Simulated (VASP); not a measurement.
Wanted: the native input for a VASP 6.6.1 run.

| Quantity | Value |
| --- | --- |
| Task | single point |
| Functional | r2SCAN |
| Potentials or basis | VASP PAW PBE potentials, release 64 (Pb_d) |
| Cutoff | 550 eV |
| k mesh | 6 × 6 × 4 |
| Occupations | gaussian, width 0.1 eV |
| Spin | no spin polarisation |
| Dipole correction | no |
| Further INCAR settings | ALGO = Normal; EDIFF = 1e-06; NBANDS = 36 |

Crystal: Pb.

```
Pb
1.0
     4.60236    0.00000    0.00000
    -2.30118    3.98576    0.00000
     0.00000    0.00000    7.61692
Pb
4
Direct
  0.33333 0.66667 0.06309
  0.66667 0.33333 0.56309
  0.33333 0.66667 0.43691
  0.66667 0.33333 0.93691
```

This isn't the form of Pb at room conditions, which is fcc.

These files were run (other wordings do the same):

POSCAR

```
Pb
1.0
    4.6023630652      0.0000000000      0.0000000000
   -2.3011815326      3.9857633319      0.0000000000
    0.0000000000      0.0000000000      7.6169248108
Pb
4
Direct
    0.3333333333      0.6666666667      0.0630908785
    0.6666666667      0.3333333333      0.5630908785
    0.3333333333      0.6666666667      0.4369091215
    0.6666666667      0.3333333333      0.9369091215
```

INCAR.step1

```
SYSTEM = Pb
ALGO = Normal
EDIFF = 1E-5
ENCUT = 550
GGA = PE
GGA_COMPAT = .False.
ISMEAR = 0
LASPH = .True.
LCHARG = .False.
LREAL = .False.
LWAVE = .True.
NBANDS = 36
NELM = 120
PREC = Accurate
SIGMA = 0.1
```

INCAR.step2

```
SYSTEM = Pb
ALGO = Normal
EDIFF = 1E-6
ENCUT = 550
GGA_COMPAT = .False.
ISIF = 2
ISMEAR = 0
ISTART = 1
LASPH = .True.
LCHARG = .False.
LMIXTAU = .True.
LREAL = .False.
LWAVE = .False.
METAGGA = R2SCAN
NBANDS = 36
NELM = 120
PREC = Accurate
SIGMA = 0.1
```

KPOINTS

```
k-points
0
Gamma
  6 6 4
  0 0 0
```

Potentials or basis: VASP PAW PBE potentials, release 64 (Pb_d).

Run with:

```console
$ cat potpaw_PBE.64/Pb_d/POTCAR > POTCAR
$ cp INCAR.step1 INCAR
$ mpirun -np 1 vasp_std > vasp.out
$ cp INCAR.step2 INCAR
$ mpirun -np 1 vasp_std > vasp.out
```

Results of the run:

- Pressure: 8.5 GPa
- Largest force: 0.049 eV/Å
- Band gap on the k mesh: zero (bands 28 and 29 overlap by 0.48 eV)

Caveat: the cell stands under pressure; the PAW data sets were made with another functional, which shifts forces and pressure a little; spin-orbit coupling is left out, which moves the levels of the heavy elements.

Run time: 7.9 min on 1 thread of Oxide Virtual Turin-like Processor, on a shared host, peak memory 0.29 GiB.
